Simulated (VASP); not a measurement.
# InGaSe (P4/nmm) in VASP: a series of runs, part 2 of 2

VASP 6.6.1. Earlier steps stand in the parts before.

## Step 3: Single point, PBE

This run uses another cell than the first one, of 25.59 Å³/atom.

Input file INCAR:

```
SYSTEM = InGaSe
PREC = Accurate ; ENCUT = 500
EDIFF = 1E-6 ; ISMEAR = 0
SIGMA = 0.1 ; LREAL = .False.
LASPH = .True. ; NELM = 120
ALGO = Normal ; ISIF = 2
LWAVE = .False. ; LCHARG = .False.
GGA = PE ; NBANDS = 41
GGA_COMPAT = .False.
```

Input file KPOINTS:

```
regular mesh
0
Gamma
  4 4 2
  0 0 0
```

Input file POSCAR:

```
InGaSe
1.0
    4.1564656388      0.0000000000      0.0000000000
    0.0000000000      4.1564656388      0.0000000000
    0.0000000000      0.0000000000      8.8889696042
In Ga Se
2 2 2
Direct
    0.5000000000      0.0000000000      0.3140985509
    0.0000000000      0.5000000000      0.6859014491
    0.0000000000      0.5000000000      0.0174442214
    0.5000000000      0.0000000000      0.9825557786
    0.0000000000      0.5000000000      0.3027822679
    0.5000000000      0.0000000000      0.6972177321
```

Potentials or basis: VASP PAW PBE potentials, release 64 (In_d, Ga_d, Se).

Run with:

```
cat potpaw_PBE.64/In_d/POTCAR potpaw_PBE.64/Ga_d/POTCAR potpaw_PBE.64/Se/POTCAR > POTCAR
mpirun -np 1 vasp_std > vasp.out
```

OUTCAR:

```text
SYSTEM = InGaSe
   PREC = Accurate
   ENCUT = 500
   EDIFF = 1E-6
   ISMEAR = 0
   LREAL = .False.
   LASPH = .True.
   NELM = 120
   ISIF = 2
   GGA = PE

 ion  position               nearest neighbor table
   1  0.500  0.000  0.314-   5 2.94   5 2.94   5 2.94   5 2.94   4 2.95   6 3.41
   2  0.000  0.500  0.686-   6 2.94   6 2.94   6 2.94   6 2.94   3 2.95   5 3.41
   3  0.000  0.500  0.017-   5 2.54   2 2.95
   4  0.500  0.000  0.983-   6 2.54   1 2.95
   5  0.000  0.500  0.303-   3 2.54   1 2.94   1 2.94   1 2.94   1 2.94   2 3.41
   6  0.500  0.000  0.697-   4 2.54   2 2.94   2 2.94   2 2.94   2 2.94   1 3.41

  LATTYP: Found a simple tetragonal cell.
 ALAT       =     4.1564656388
 C/A-ratio  =     2.1385884972

  Lattice vectors:

 A1 = (   4.1564656388,   0.0000000000,   0.0000000000)
 A2 = (   0.0000000000,   4.1564656388,   0.0000000000)
 A3 = (   0.0000000000,   0.0000000000,   8.8889696042)

Analysis of symmetry for initial positions (statically):
=====================================================================
 Subroutine PRICEL returns:
 Original cell was already a primitive cell.

 Routine SETGRP: Setting up the symmetry group for a
 simple tetragonal supercell.

 Subroutine GETGRP returns: Found 16 space group operations
 (whereof  8 operations were pure point group operations)
 out of a pool of 16 trial point group operations.

The static configuration has the point symmetry D_2d.
 The point group associated with its full space group is D_4h.

Analysis of symmetry for dynamics (positions and initial velocities):
=====================================================================
 Subroutine PRICEL returns:
 Original cell was already a primitive cell.

 Routine SETGRP: Setting up the symmetry group for a
 simple tetragonal supercell.

 Subroutine GETGRP returns: Found 16 space group operations
 (whereof  8 operations were pure point group operations)
[... 117 lines left out ...]
     AMIX     =   0.40;   BMIX     =  1.00
     AMIX_MAG =   1.60;   BMIX_MAG =  1.00
  volume/ion in A,a.u.               =      25.59       172.72
  Fermi-wavevector in a.u.,A,eV,Ry     =   1.222836  2.310825 20.345171  1.495328
  Thomas-Fermi vector in A             =   2.357969
   LORBIT       =      0    0 simple, 1 ext, 2 COOP (PROOUT), +10 PAW based schemes
   GGA     = PE    functional components
   LHFCALC =     F    Hartree Fock is set to
   AEXX    =    0.0000 exact exchange contribution
   IVDW    =     0    specifies the selected vdW correction
   LEPSILON=     F    determine dielectric tensor
   LRPA    =     F    only Hartree local field effects (RPA)
 non-spin polarized calculation
 Gauss-broadening in eV      SIGMA  =   0.10
  energy-cutoff  :      500.00
  volume of cell :      153.57
 maximum number of plane-waves:      3920
   NGX = 15   NGY = 15   NGZ = 33

 number of electron      63.9999959 magnetization

 Free energy of the ion-electron system (eV)
  ---------------------------------------------------
  ext. energy  EPLUGINS =         0.00000000
  ---------------------------------------------------
  free energy    TOTEN  =       -19.27561895 eV

  energy without entropy =      -19.27038541  energy(sigma->0) =      -19.27300218

 E-fermi :   4.9084     XC(G=0):  -9.6120

 val. band max:        4.8026470432   @ k =   0.2500   0.0000   0.0000
 cond. band min:       5.0478522920   @ k =   0.5000   0.2500   0.5000
 fundamental gap:      0.2452052488
 Fermi energy:         4.9083545980

 k-point     1 :       0.0000    0.0000    0.0000
  band No.  band energies     occupation
      1     -10.3640      2.00000
      2     -10.3367      2.00000
      3     -10.2849      2.00000
      4     -10.2842      2.00000
      5     -10.2115      2.00000
      6     -10.2115      2.00000
[... 517 lines left out ...]
     40      10.8009      0.00000
     41      11.2911      0.00000

------------------------ aborting loop because EDIFF is reached ----------------------------------------

  FORCE on cell =-STRESS in cart. coord.  units (eV):
  Direction    XX          YY          ZZ          XY          YZ          ZX
  --------------------------------------------------------------------------------------
  -------------------------------------------------------------------------------------
  Total        1.2423690      1.2423690     -0.2572912      0.0000000     -0.0000000      0.0000000
  in kB       12.9616827     12.9616827     -2.6843292      0.0000000     -0.0000000      0.0000000
  external PRESSURE =       7.7463454 kB  Pullay stress =       0.0000000 kB

 VOLUME and BASIS-vectors are now :
 -----------------------------------------------------------------------------
  energy-cutoff  :      500.00
  volume of cell :      153.57
      direct lattice vectors                 reciprocal lattice vectors
     4.156465639  0.000000000  0.000000000     0.240589021  0.000000000  0.000000000
     0.000000000  4.156465639  0.000000000     0.000000000  0.240589021  0.000000000
     0.000000000  0.000000000  8.888969604     0.000000000  0.000000000  0.112498978

 POSITION                                       TOTAL-FORCE (eV/Angst)
 -----------------------------------------------------------------------------------
      2.07823      0.00000      2.79201         0.000000      0.000000     -0.056901
      0.00000      2.07823      6.09696         0.000000     -0.000000      0.056901
      0.00000      2.07823      0.15506         0.000000      0.000000      0.099790
      2.07823      0.00000      8.73391         0.000000      0.000000     -0.099790
      0.00000      2.07823      2.69142         0.000000      0.000000      0.285077
      2.07823      0.00000      6.19755        -0.000000     -0.000000     -0.285077
 -----------------------------------------------------------------------------------
    total drift:                                0.000000      0.000000     -0.000000

  FREE ENERGIE OF THE ION-ELECTRON SYSTEM (eV)
  ---------------------------------------------------
  free  energy   TOTEN  =       -19.2756189535 eV

  energy  without entropy=      -19.2703854142  energy(sigma->0) =      -19.27300218
```

stdout:

```text
POSCAR found type information on POSCAR InGaSe
 POSCAR found :  3 types and       6 ions
 scaLAPACK will be used
 LDA part: xc-table for (Slater+PW92), standard interpolation
 POSCAR, INCAR and KPOINTS ok, starting setup
 FFT: planning ... GRIDC
 FFT: planning ... GRID_SOFT
 FFT: planning ... GRID
 WAVECAR not read
 entering main loop
```

Run time: 68 s. Hardware: 1 thread of Intel Xeon (Emerald Rapids), shared host; peak memory 0.27 GiB.

Results:

- Free energy: -19.2756 eV
- Pressure: 0.8 GPa
- Largest force: 0.285 eV/Å
- Band gap on the k mesh: zero (bands 32 and 33 overlap by 2.65 eV)

Forces on the atoms (eV/Å):
```
In   0.000  0.000 -0.057
In   0.000  0.000  0.057
Ga   0.000  0.000  0.100
Ga   0.000  0.000 -0.100
Se   0.000  0.000  0.285
Se   0.000  0.000 -0.285
```

Caveat: the k points lie up to 0.38 Å⁻¹ apart, too coarse for converged energies and pressures of a metal; spin-orbit coupling is left out, which moves the levels of the heavy elements.

The gap in the log of VASP goes by the Fermi energy; the results here count the filled bands.